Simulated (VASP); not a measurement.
# W (I4/mmm) in VASP: further runs

W is run at these levels: PBEsol; tasks: single point.

Program: VASP 6.6.1. These are calculated values, not measurements. Logs are shortened: lines on timing, memory, paths and dates and some standing lists are left out, and cuts for length are marked.

### 1 The cell of the first run

Symmetry: I4/mmm, No. 139, tetragonal system. Conventional cell: a = 3.322 Å, b = 3.322 Å, c = 3.450 Å, α = 90.00°, β = 90.00°, γ = 90.00°. Within 3.8 Å of W (site symmetry 4/mmm) lie 14 W at 2.91 to 3.45 Å.

### 2 Single point, PBEsol (strain +0.040 along x and y, +0.080 along z)

Input file INCAR:

```
PREC = Accurate
ENCUT = 500
EDIFF = 1E-6
ISMEAR = 0
SIGMA = 0.15
LREAL = F
LASPH = T
NELM = 120
ALGO = Normal
ISIF = 2
LWAVE = F
LCHARG = F
GGA = PS
NBANDS = 13
GGA_COMPAT = F
```

Input file KPOINTS:

```
regular mesh
0
Gamma
  20 20 20
```

Input file POSCAR:

```
W
1.0
   -1.6611920000      1.6611920000      1.7250840000
    1.6611920000     -1.6611920000      1.7250840000
    1.6611920000      1.6611920000     -1.7250840000
W
1
Direct
    0.0000000000      0.0000000000      0.0000000000
```

Potentials or basis: VASP PAW PBE potentials, release 64 (W_sv).

Command:

```
cat potpaw_PBE.64/W_sv/POTCAR > POTCAR
mpirun -np 1 vasp_std > vasp.out
```

OUTCAR:

```text
PREC = Accurate
   ENCUT = 500
   EDIFF = 1E-6
   ISMEAR = 0
   LREAL = F
   LASPH = T
   NELM = 120
   ISIF = 2
   GGA = PS

 ion  position               nearest neighbor table
   1  0.000  0.000  0.000-

  LATTYP: Found a body centered tetragonal cell.
 ALAT       =     3.3223840000
 C/A-ratio  =     1.0384615385

  Lattice vectors:

 A1 = (  -1.6611920000,   1.6611920000,   1.7250840000)
 A2 = (   1.6611920000,  -1.6611920000,   1.7250840000)
 A3 = (   1.6611920000,   1.6611920000,  -1.7250840000)

Analysis of symmetry for initial positions (statically):
=====================================================================
 Subroutine PRICEL returns:
 Original cell was already a primitive cell.

 Routine SETGRP: Setting up the symmetry group for a
 body centered tetragonal supercell.

 Subroutine GETGRP returns: Found 16 space group operations
 (whereof 16 operations were pure point group operations)
 out of a pool of 16 trial point group operations.

The static configuration has the point symmetry D_4h.

Analysis of symmetry for dynamics (positions and initial velocities):
=====================================================================
 Subroutine PRICEL returns:
 Original cell was already a primitive cell.

 Routine SETGRP: Setting up the symmetry group for a
 body centered tetragonal supercell.

 Subroutine GETGRP returns: Found 16 space group operations
 (whereof 16 operations were pure point group operations)
 out of a pool of 16 trial point group operations.

The dynamic configuration has the point symmetry D_4h.

 Subroutine INISYM returns: Found 16 space group operations
 (whereof 16 operations are pure point group operations),
 and found     1 'primitive' translations

----------------------------------------------------------------------------------------

                                     Primitive cell

  volume of cell :      19.0419

  direct lattice vectors                    reciprocal lattice vectors
    -1.661192000  1.661192000  1.725084000     0.000000000  0.300988688  0.289840958
     1.661192000 -1.661192000  1.725084000     0.300988688  0.000000000  0.289840958
     1.661192000  1.661192000 -1.725084000     0.300988688  0.300988688  0.000000000

  length of vectors
     2.914623909  2.914623909  2.914623909     0.417854007  0.417854007  0.425662284

  position of ions in fractional coordinates (direct lattice)
     0.000000000  0.000000000  0.000000000

  ion indices of the primitive-cell ions
   primitive index   ion index
                 1           1

----------------------------------------------------------------------------------------

 KPOINTS: regular mesh

Automatic generation of k-mesh.
 Grid dimensions read from file:
 generate k-points for:   20   20   20

 Generating k-lattice:

  Cartesian coordinates                     Fractional coordinates (reciprocal lattice)
     0.000000000  0.015049434  0.014492048     0.050000000 -0.000000000  0.000000000
     0.015049434  0.000000000  0.014492048    -0.000000000  0.050000000  0.000000000
     0.015049434  0.015049434  0.000000000     0.000000000  0.000000000  0.050000000

  Length of vectors
     0.020892700  0.020892700  0.021283114

  Shift w.r.t. Gamma in fractional coordinates (k-lattice)
     0.000000000  0.000000000  0.000000000

 Subroutine IBZKPT returns following result:
 ===========================================

 Found    641 irreducible k-points:

 Following reciprocal coordinates:
            Coordinates               Weight
  0.000000  0.000000  0.000000      1.000000
  0.050000 -0.000000  0.000000      8.000000
  0.100000  0.000000 -0.000000      8.000000
  0.150000  0.000000  0.000000      8.000000
  0.200000  0.000000 -0.000000      8.000000
  0.250000 -0.000000  0.000000      8.000000
[... 16 lines left out ...]
 -0.400000  0.050000  0.000000     16.000000
 -0.350000  0.050000  0.000000     16.000000
 [... further k-points ...]
   k-points           NKPTS =    641   k-points in BZ     NKDIM =    641   number of bands    NBANDS=     13
   number of dos      NEDOS =    301   number of ions     NIONS =      1
   total plane-waves  NPLWV =  13824
   dimension x,y,z NGX =    24 NGY =   24 NGZ =   24
   dimension x,y,z NGXF=    48 NGYF=   48 NGZF=   48
   ions per type =               1
   NGX,Y,Z   is equivalent  to a cutoff of  13.69, 13.69, 13.69 a.u.
   NGXF,Y,Z  is equivalent  to a cutoff of  27.38, 27.38, 27.38 a.u.
 SYSTEM =  unknown system
   PREC   = accura    normal or accurate (medium, high low for compatibility)
   ISTART =      0    job   : 0-new  1-cont  2-samecut
   ICHARG =      2    charge: 1-file 2-atom 10-const
   ISPIN  =      1    spin polarized calculation?
   LNONCOLLINEAR =      F non collinear calculations
   LSORBIT =      F    spin-orbit coupling
   LASPH  =      T    aspherical Exc in radial PAW
   ENCUT  =  500.0 eV  36.75 Ry    6.06 a.u.   5.31  5.31  5.31*2*pi/ulx,y,z
   NELM   =    120;   NELMIN=  2; NELMDL= -5     # of ELM steps
   EDIFF  = 0.1E-05   stopping-criterion for ELM
   LREAL  =      F    real-space projection
   EDIFFG = 0.1E-04   stopping-criterion for IOM
   NSW    =      0    number of steps for IOM
   IBRION =     -1    ionic relax: 0-MD 1-quasi-New 2-CG
   NFREE  =      0    steps in history (QN), initial steepest desc. (CG)
   ISIF   =      2    stress and relaxation
   ISYM   =      2    0-nonsym 1-usesym 2-fastsym
   POTIM  = 0.5000    time-step for ionic-motion
   TEBEG  =    0.0;   TEEND  =   0.0 temperature during run
   PSTRESS=    0.0 pullay stress
   NELECT =      14.0000    total number of electrons
   NUPDOWN=      -1.0000    fix difference up-down
   EMIN   =  10.00;   EMAX   =-10.00  energy-range for DOS
   EFERMI =   0.00;   METHOD = LEGACY
   ISMEAR =     0;   SIGMA  =   0.15  broadening in eV -4-tet -1-fermi 0-gaus
   EFERMI_NEDOS =   21; number of points for ismear=-14 and -15
   IALGO  =     38    algorithm
   IMIX   =      4    mixing-type and parameters
     AMIX     =   0.40;   BMIX     =  1.00
     AMIX_MAG =   1.60;   BMIX_MAG =  1.00
  volume/ion in A,a.u.               =      19.04       128.50
  Fermi-wavevector in a.u.,A,eV,Ry     =   1.477568  2.792199 29.704346  2.183208
  Thomas-Fermi vector in A             =   2.591956
   LORBIT       =      0    0 simple, 1 ext, 2 COOP (PROOUT), +10 PAW based schemes
   GGA     = PS    functional components
   LHFCALC =     F    Hartree Fock is set to
   AEXX    =    0.0000 exact exchange contribution
   IVDW    =     0    specifies the selected vdW correction
   LEPSILON=     F    determine dielectric tensor
   LRPA    =     F    only Hartree local field effects (RPA)
 non-spin polarized calculation
 Gauss-broadening in eV      SIGMA  =   0.15
  energy-cutoff  :      500.00
  volume of cell :       19.04
 maximum number of plane-waves:       496
 NGX is ok and might be reduce to    24

 number of electron      13.9999999 magnetization

 Free energy of the ion-electron system (eV)
  ---------------------------------------------------
  ext. energy  EPLUGINS =         0.00000000
  ---------------------------------------------------
  free energy    TOTEN  =       -13.29161086 eV

  energy without entropy =      -13.28660446  energy(sigma->0) =      -13.28910766

 E-fermi :   8.8086     XC(G=0): -12.7515

 val. band max:        8.8027202633   @ k =  -0.1500  -0.1500   0.1000
 cond. band min:       8.8151867315   @ k =  -0.3000   0.3000   0.2000
 fundamental gap:      0.0124664682
 Fermi energy:         8.8086470377

 k-point     1 :       0.0000    0.0000    0.0000
  band No.  band energies     occupation
      1     -65.6203      2.00000
      2     -29.3823      2.00000
      3     -29.3677      2.00000
      4     -29.3677      2.00000
      5       0.1958      2.00000
      6       7.7191      2.00000
      7       7.7191      2.00000
      8       8.1012      2.00000
      9      10.3471      0.00000
     10      10.8342      0.00000
     11      22.4952      0.00000
     12      23.1175      0.00000
     13      23.1175      0.00000

 k-point     2 :       0.0500   -0.0000    0.0000
  band No.  band energies     occupation
      1     -65.6189      2.00000
      2     -29.3952      2.00000
      3     -29.3734      2.00000
      4     -29.3725      2.00000
      5       0.2929      2.00000
      6       7.7108      2.00000
      7       7.7298      2.00000
      8       8.1275      2.00000
      9      10.2885      0.00000
     10      10.8084      0.00000
     11      22.6420      0.00000
     12      23.2423      0.00000
     13      23.2808      0.00000

 k-point     3 :       0.1000    0.0000   -0.0000
  band No.  band energies     occupation
      1     -65.6149      2.00000
      2     -29.4448      2.00000
      3     -29.3896      2.00000
      4     -29.3741      2.00000
      5       0.5778      2.00000
      6       7.6598      2.00000
      7       7.6727      2.00000
      8       8.3156      2.00000
      9      10.1340      0.00000
     10      10.7640      0.00000
     11      22.9623      0.00000
     12      23.6002      0.00000
     13      23.7601      0.00000
[... 305 lines left out ...]
 k-point    23 :      -0.4000    0.0500    0.0000
  band No.  band energies     occupation
      1     -65.5707      2.00000
      2     -29.9693      2.00000
      3     -29.5634      2.00000
      4     -29.3799      2.00000
      5       3.4921      2.00000
      6       6.3833      2.00000
      7       7.6869      2.00000
      8      10.1890      0.00000
      9      11.1275      0.00000
     10      12.2734      0.00000
     11      18.9874      0.00000
     12      20.8077      0.00000
     13      25.2938      0.00000

 k-point    24 :      -0.3500    0.0500    0.0000
  band No.  band energies     occupation
      1     -65.5779      2.00000
      2     -29.8869      2.00000
      3     -29.5341      2.00000
      4     -29.3806      2.00000
      5       3.1661      2.00000
      6       6.5738      2.00000
      7       7.2882      2.00000
      8      10.0621      0.00000
      9      11.0233      0.00000
     10      11.4010      0.00000
     11      20.4586      0.00000
     12      21.4939      0.00000
     13      26.6583      0.00000

 [... further k-points ...]

------------------------ aborting loop because EDIFF is reached ----------------------------------------

  FORCE on cell =-STRESS in cart. coord.  units (eV):
  Direction    XX          YY          ZZ          XY          YZ          ZX
  --------------------------------------------------------------------------------------
  -------------------------------------------------------------------------------------
  Total       -4.5947163     -4.5947163     -5.5112007      0.0000000      0.0000000      0.0000000
  in kB     -386.5978084   -386.5978084   -463.7104759      0.0000000      0.0000000      0.0000000
  external PRESSURE =    -412.3020309 kB  Pullay stress =       0.0000000 kB

 VOLUME and BASIS-vectors are now :
 -----------------------------------------------------------------------------
  energy-cutoff  :      500.00
  volume of cell :       19.04
      direct lattice vectors                 reciprocal lattice vectors
    -1.661192000  1.661192000  1.725084000     0.000000000  0.300988688  0.289840958
     1.661192000 -1.661192000  1.725084000     0.300988688  0.000000000  0.289840958
     1.661192000  1.661192000 -1.725084000     0.300988688  0.300988688  0.000000000

 POSITION                                       TOTAL-FORCE (eV/Angst)
 -----------------------------------------------------------------------------------
      0.00000      0.00000      0.00000        -0.000000      0.000000      0.000000
 -----------------------------------------------------------------------------------
    total drift:                                0.000000      0.000000     -0.000000

  FREE ENERGIE OF THE ION-ELECTRON SYSTEM (eV)
  ---------------------------------------------------
  free  energy   TOTEN  =       -13.2916108635 eV

  energy  without entropy=      -13.2866044556  energy(sigma->0) =      -13.28910766
```

Run time: 73 s. Hardware: 1 thread of Intel Xeon 8481C, shared host; peak memory 0.25 GiB.

Results:

| Property | Result |
| --- | --- |
| Free energy | -13.2916 eV |
| Pressure | -41.2 GPa |
| Band gap on the k mesh | zero (bands 7 and 8 overlap by 4.63 eV) |

Levels at points of the mesh, in eV from the Fermi level:
| k point | band 5 | band 6 | band 7 | band 8 | band 9 | band 10 |
| --- | --- | --- | --- | --- | --- | --- |
| (0.00, 0.00, 0.00) | -8.61 | -1.09 | -1.09 | -0.71 | 1.54 | 2.03 |
| (0.50, 0.00, 0.00) | -5.20 | -2.64 | 0.18 | 1.38 | 2.38 | 4.63 |
| (0.50, 0.50, 0.00) | -5.16 | -3.05 | 0.42 | 1.95 | 2.56 | 4.73 |
| (0.50, 0.50, 0.50) | -4.58 | -4.49 | 3.88 | 4.00 | 4.00 | 6.32 |

Caveat: the cell differs from its parent crystal (strain +0.040 along x and y, +0.080 along z); the stress differs along the axes, from -46 to -39 GPa; the PAW data sets were made with another functional, which shifts forces and pressure a little; spin-orbit coupling is left out, which moves the levels of the heavy elements.

(Continued in part 2 of 2.)

The gap in the log of VASP goes by the Fermi energy; the results here count the filled bands.